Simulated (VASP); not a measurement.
# PbS in VASP: single point with HSE06

Aim: the single point of PbS with HSE06.

Program: VASP 6.6.1. These are calculated values, not measurements. Logs are shortened: lines on timing, memory, paths and dates and some standing lists are left out, and cuts for length are marked.

### 1 The cell of the first run

The typed cell holds 4 atoms: a = 5.956 Å, b = 4.198 Å, c = 4.198 Å, α = 90.00°, β = 90.00°, γ = 90.00°.

### 2 Single point, HSE06

Input file POSCAR:

```
PbS
1.0
    5.9555924852      0.0000000000      0.0000000000
    0.0000000000      2.9685438529      2.9685438774
    0.0000000000     -2.9685438529      2.9685438774
Pb S
2 2
Direct
    0.7498944813      0.2605185293      0.7605185293
    0.2501055187      0.7605185293      0.2605185293
    0.7496621016      0.7604814707      0.2604814707
    0.2503378984      0.2604814707      0.7604814707
```

Input file INCAR.step1:

```
ALGO     = Normal         # electronic algorithm
EDIFF    = 1E-5           # SCF threshold, eV
ENCUT    = 520            # plane-wave cutoff, eV
GGA      = PE             # functional
ISIF     = 2              # what is computed and relaxed
ISMEAR   = 0              # smearing method
LASPH    = True           # aspherical terms in the spheres
LCHARG   = False          # write CHGCAR
LREAL    = False          # projectors in reciprocal space
LWAVE    = True           # write WAVECAR
NBANDS   = 28             # bands
NELM     = 60             # most SCF steps
PREC     = Accurate       # precision mode
SIGMA    = 0.01           # smearing width, eV
```

Input file INCAR.step2:

```
ALGO     = Normal         # electronic algorithm
EDIFF    = 1E-6           # SCF threshold, eV
ENCUT    = 520            # plane-wave cutoff, eV
GGA      = PE             # functional
HFSCREEN = 0.2079         # screening, 1/A
ISIF     = 2              # what is computed and relaxed
ISMEAR   = 0              # smearing method
ISTART   = 1            
LASPH    = True           # aspherical terms in the spheres
LCHARG   = False          # write CHGCAR
LHFCALC  = True           # exact exchange
LREAL    = False          # projectors in reciprocal space
LWAVE    = False          # write WAVECAR
NBANDS   = 28             # bands
NELM     = 60             # most SCF steps
PREC     = Accurate       # precision mode
PRECFOCK = Normal       
SIGMA    = 0.01           # smearing width, eV
```

Input file KPOINTS:

```
k-points
0
Gamma
  2 4 4
```

Potentials or basis: VASP PAW PBE potentials, release 64 (Pb_d, S).

On the command line:

```
cat potpaw_PBE.64/Pb_d/POTCAR potpaw_PBE.64/S/POTCAR > POTCAR
cp INCAR.step1 INCAR
mpirun -np 1 vasp_std > vasp.out
cp INCAR.step2 INCAR
mpirun -np 1 vasp_std > vasp.out
```

OUTCAR:

```text
EDIFF = 1E-6
   ENCUT = 520
   GGA = PE
   HFSCREEN = 0.2079
   ISIF = 2
   ISMEAR = 0
   ISTART = 1
   LASPH = True
   LHFCALC = True
   LREAL = False
   NELM = 60
   PREC = Accurate
   PRECFOCK = Normal

 ion  position               nearest neighbor table
   1  0.750  0.261  0.761-   3 2.97   3 2.97   3 2.97   3 2.97   4 2.98   4 2.98
   2  0.250  0.761  0.261-   4 2.97   4 2.97   4 2.97   4 2.97   3 2.98   3 2.98
   3  0.750  0.760  0.260-   1 2.97   1 2.97   1 2.97   1 2.97   2 2.98   2 2.98
   4  0.250  0.260  0.760-   2 2.97   2 2.97   2 2.97   2 2.97   1 2.98   1 2.98

  LATTYP: Found a simple tetragonal cell.
 ALAT       =     4.1981549946
 C/A-ratio  =     1.4186213927

  Lattice vectors:

 A1 = (   0.0000000000,   2.9685438529,   2.9685438774)
 A2 = (   0.0000000000,  -2.9685438529,   2.9685438774)
 A3 = (   5.9555924852,   0.0000000000,   0.0000000000)

Analysis of symmetry for initial positions (statically):
=====================================================================
 Subroutine PRICEL returns:
 Original cell was already a primitive cell.

 Routine SETGRP: Setting up the symmetry group for a
 simple tetragonal supercell.

 Subroutine GETGRP returns: Found  4 space group operations
 (whereof  2 operations were pure point group operations)
 out of a pool of 16 trial point group operations.

The static configuration has the point symmetry C_2 .
 The point group associated with its full space group is C_2v.

Analysis of symmetry for dynamics (positions and initial velocities):
=====================================================================
 Subroutine PRICEL returns:
 Original cell was already a primitive cell.

 Routine SETGRP: Setting up the symmetry group for a
 simple tetragonal supercell.

 Subroutine GETGRP returns: Found  4 space group operations
 (whereof  2 operations were pure point group operations)
 out of a pool of 16 trial point group operations.

The dynamic configuration has the point symmetry C_2 .
 The point group associated with its full space group is C_2v.

 Subroutine INISYM returns: Found  4 space group operations
 (whereof  2 operations are pure point group operations),
 and found     1 'primitive' translations

[... 89 lines left out ...]
   EDIFFG = 0.1E-04   stopping-criterion for IOM
   NSW    =      0    number of steps for IOM
   IBRION =     -1    ionic relax: 0-MD 1-quasi-New 2-CG
   NFREE  =      0    steps in history (QN), initial steepest desc. (CG)
   ISIF   =      2    stress and relaxation
   ISYM   =      3    0-nonsym 1-usesym 2-fastsym
   POTIM  = 0.5000    time-step for ionic-motion
   TEBEG  =    0.0;   TEEND  =   0.0 temperature during run
   PSTRESS=    0.0 pullay stress
   NELECT =      40.0000    total number of electrons
   NUPDOWN=      -1.0000    fix difference up-down
   EMIN   =  10.00;   EMAX   =-10.00  energy-range for DOS
   EFERMI =   0.00;   METHOD = LEGACY
   ISMEAR =     0;   SIGMA  =   0.01  broadening in eV -4-tet -1-fermi 0-gaus
   EFERMI_NEDOS =   21; number of points for ismear=-14 and -15
   IALGO  =     38    algorithm
   IMIX   =      1    mixing-type and parameters
     AMIX     =   0.40;   BMIX     =  1.00
     AMIX_MAG =   1.60;   BMIX_MAG =  1.00
  volume/ion in A,a.u.               =      26.24       177.08
  Fermi-wavevector in a.u.,A,eV,Ry     =   1.186900  2.242916 19.166963  1.408732
  Thomas-Fermi vector in A             =   2.323063
   LORBIT       =      0    0 simple, 1 ext, 2 COOP (PROOUT), +10 PAW based schemes
   GGA     = PE    functional components
   LHFCALC =     T    Hartree Fock is set to
   PRECFOCK=normal    Normal, Fast or Accurate (Low or Medium for compatibility)
   ENCUT4O =  -1.0   cutoff for four orbital integrals eV
   NKREDX  =     1    reduce k-point grid by
   NKREDY  =     1    reduce k-point grid by
   NKREDZ  =     1    reduce k-point grid by
   AEXX    =    0.2500 exact exchange contribution
   HFSCREEN=    0.2079 screening length (either q_TF or 0.3 A-1)
   HFSCREENC=   0.2079 screening length for correlation (either q_TF or 0.3 A-1)
   ENCUTFOCK=  -1.0 apply spherical cutoff to Coloumb kernel
   IVDW    =     0    specifies the selected vdW correction
   LEPSILON=     F    determine dielectric tensor
   LRPA    =     F    only Hartree local field effects (RPA)
 non-spin polarized calculation
 Gauss-broadening in eV      SIGMA  =   0.01
  energy-cutoff  :      520.00
  volume of cell :      104.96
 maximum number of plane-waves:      2848
 NGX is ok and might be reduce to    48

 number of electron      40.0000001 magnetization

 Free energy of the ion-electron system (eV)
  ---------------------------------------------------
  ext. energy  EPLUGINS =         0.00000000
  ---------------------------------------------------
  free energy    TOTEN  =       -20.42925192 eV

  energy without entropy =      -20.42925192  energy(sigma->0) =      -20.42925192

 E-fermi :   5.5233     XC(G=0):  -8.0158

 val. band max:        5.4624665030   @ k =   0.5000   0.5000   0.0000
 cond. band min:       6.3044171910   @ k =   0.5000   0.5000   0.0000
 fundamental gap:      0.8419506880
 Fermi energy:         5.5233436092

 k-point     1 :       0.0000    0.0000    0.0000
  band No.  band energies     occupation
      1     -13.3059      2.00000
      2     -13.1427      2.00000
      3     -13.1392      2.00000
      4     -13.1390      2.00000
      5     -13.1390      2.00000
      6     -13.1149      2.00000
[... 423 lines left out ...]
     27      14.4757      0.00000
     28      14.4806      0.00000

------------------------ aborting loop because EDIFF is reached ----------------------------------------

  FORCE on cell =-STRESS in cart. coord.  units (eV):
  Direction    XX          YY          ZZ          XY          YZ          ZX
  --------------------------------------------------------------------------------------
  -------------------------------------------------------------------------------------
  Total        3.2852317      0.0769483      0.0772505      0.0000000      0.0000000      0.0000000
  in kB       50.1458137      1.1745394      1.1791530      0.0000000      0.0000000      0.0000000
  external PRESSURE =      17.4998354 kB  Pullay stress =       0.0000000 kB

 VOLUME and BASIS-vectors are now :
 -----------------------------------------------------------------------------
  energy-cutoff  :      520.00
  volume of cell :      104.96
      direct lattice vectors                 reciprocal lattice vectors
     5.955592485  0.000000000  0.000000000     0.167909407  0.000000000  0.000000000
     0.000000000  2.968543853  2.968543877     0.000000000  0.168432748  0.168432747
     0.000000000 -2.968543853  2.968543877     0.000000000 -0.168432748  0.168432747

 POSITION                                       TOTAL-FORCE (eV/Angst)
 -----------------------------------------------------------------------------------
      4.46607     -1.48427      3.03099        -0.003031      0.000000      0.000067
      1.48953      1.48427      3.03099         0.003031      0.000000      0.000067
      4.46468      1.48427      3.03077        -0.002281      0.000000     -0.000067
      1.49091     -1.48427      3.03077         0.002281      0.000000     -0.000067
 -----------------------------------------------------------------------------------
    total drift:                               -0.000003     -0.000001     -0.000075

  FREE ENERGIE OF THE ION-ELECTRON SYSTEM (eV)
  ---------------------------------------------------
  free  energy   TOTEN  =       -20.4292519188 eV

  energy  without entropy=      -20.4292519188  energy(sigma->0) =      -20.42925192
```

OUTCAR.step1:

```text
EDIFF = 1E-5
   ENCUT = 520
   GGA = PE
   ISIF = 2
[... 654 lines left out ...]
      4.46607     -1.48427      3.03099        -0.002241      0.000000      0.000152
      1.48953      1.48427      3.03099         0.002241      0.000000      0.000152
      4.46468      1.48427      3.03077        -0.004646      0.000000     -0.000152
      1.49091     -1.48427      3.03077         0.004646      0.000000     -0.000152
 -----------------------------------------------------------------------------------
    total drift:                                0.000000      0.000001     -0.000079

  FREE ENERGIE OF THE ION-ELECTRON SYSTEM (eV)
  ---------------------------------------------------
  free  energy   TOTEN  =       -17.1231859297 eV

  energy  without entropy=      -17.1231859297  energy(sigma->0) =      -17.12318593
```

Run time: 29 min. Hardware: 1 thread of AMD EPYC 7R13 (Zen 3), shared host; peak memory 0.33 GiB.

What came out:

* Free energy: -20.4293 eV
* Pressure: 1.7 GPa
* Largest force: 0.003 eV/Å
* Band gap on the k mesh: 0.84 eV

Forces on the atoms (eV/Å):
```
Pb  -0.003  0.000  0.000
Pb   0.003  0.000  0.000
S   -0.002  0.000  0.000
S    0.002  0.000  0.000
```

Stress tensor (GPa, compression positive):
```
5.01 0.00 0.00
0.00 0.12 0.00
0.00 0.00 0.12
```

Caveat: the k points lie up to 0.53 Å⁻¹ apart; the PAW data sets were made with another functional, which shifts forces and pressure a little; spin-orbit coupling is left out, which moves the levels of the heavy elements.
